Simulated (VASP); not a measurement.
A run of VASP 6.6.1 is set up as follows.

The input INCAR:

```
SYSTEM = AlN
PREC = Accurate ; ENCUT = 520
EDIFF = 1E-6 ; ISMEAR = 0
SIGMA = 0.02 ; LREAL = .FALSE.
LASPH = .TRUE. ; NELM = 120
ALGO = Normal ; ISIF = 2
LWAVE = .FALSE. ; LCHARG = .TRUE.
LDIPOL = .TRUE. ; IDIPOL = 3
DIPOL = 0.5 0.5 0.500 ; GGA = PE
LELF = .TRUE. ; LVHAR = .TRUE.
LVACPOTAV = .TRUE. ; NBANDS = 11
GGA_COMPAT = .FALSE. ; NELMDL = -8
```

The input KPOINTS:

```
Automatic mesh
0
G
  9 9 1
  0 0 0
```

The input POSCAR:

```
AlN
1.0
    3.2830000000      0.0000000000      0.0000000000
   -1.6415000000      2.8431614006      0.0000000000
    0.0000000000      0.0000000000     28.0000000000
Al N
1 1
Direct
    0.3333333333      0.6666666667      0.5153035714
    0.6666666667      0.3333333333      0.4846964286
```

Potentials or basis: VASP PAW PBE potentials, release 64 (Al, N).

Command:

```console
$ cat potpaw_PBE.64/Al/POTCAR potpaw_PBE.64/N/POTCAR > POTCAR
$ mpirun -np 1 vasp_std > vasp.out
```

(1) Estimate the largest force.

(2) Predict the band gap on the k mesh.

Results:

(1) 5.226 eV/Å.

(2) 0.61 eV.

Caveat: semilocal functionals underestimate gaps, and a narrow one can read as zero.

Time and hardware: the PBE single point behind this (2 atoms in its input) took 44 s (wall time) on one MPI rank of Intel Xeon 8481C. The host was shared with other jobs.
